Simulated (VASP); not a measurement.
A run of VASP 6.6.1 is set up as follows.

The input INCAR:

```
SYSTEM = VN2
ALGO = Normal
EDIFF = 1E-6
ENCUT = 600
GGA = PS
GGA_COMPAT = .False.
ISIF = 2
ISMEAR = 0
LASPH = .True.
LCHARG = .False.
LREAL = .False.
LWAVE = .False.
NBANDS = 32
NELM = 120
PREC = Accurate
SIGMA = 0.1
```

File KPOINTS:

```
k-points
0
Gamma
  6 6 6
  0 0 0
```

POSCAR

```
VN2
1.0
   -2.1507500000      2.1507500000      2.4913500000
    2.1507500000     -2.1507500000      2.4913500000
    2.1507500000      2.1507500000     -2.4913500000
V N
2 4
Direct
    0.2500000000      0.2500000000      0.0000000000
    0.7500000000      0.7500000000      0.0000000000
    0.1151000000      0.6151000000      0.7302000000
    0.6151000000      0.8849000000      0.5000000000
    0.8849000000      0.3849000000      0.2698000000
    0.3849000000      0.1151000000      0.5000000000
```

Potentials or basis: VASP PAW PBE potentials, release 64 (V_sv, N).

Launch:

```console
$ cat potpaw_PBE.64/V_sv/POTCAR potpaw_PBE.64/N/POTCAR > POTCAR
$ mpirun -np 1 vasp_std > vasp.out
```

Task: Estimate the largest force.

Result: 0.410 eV/Å.

Task: What does it give for the pressure?

Result: -11.2 GPa.

Task: Predict the band gap on the k mesh.

Result: Zero (bands 23 and 24 overlap by 0.28 eV).

Stress tensor (GPa, compression positive):
```
-11.70   0.00   0.00
  0.00 -11.70   0.00
  0.00   0.00 -10.17
```

Caveat: the cell stands under tension; the PAW data sets were made with another functional, which shifts forces and pressure a little; the run has no spin polarisation. With open d or f shells a metallic result of PBEsol can be an artefact of self-interaction; +U or a hybrid may open a gap.

The PBEsol single point behind this (6 atoms in its input) took 35 s on one MPI rank of Intel Xeon 8481C. The host was shared with other jobs.
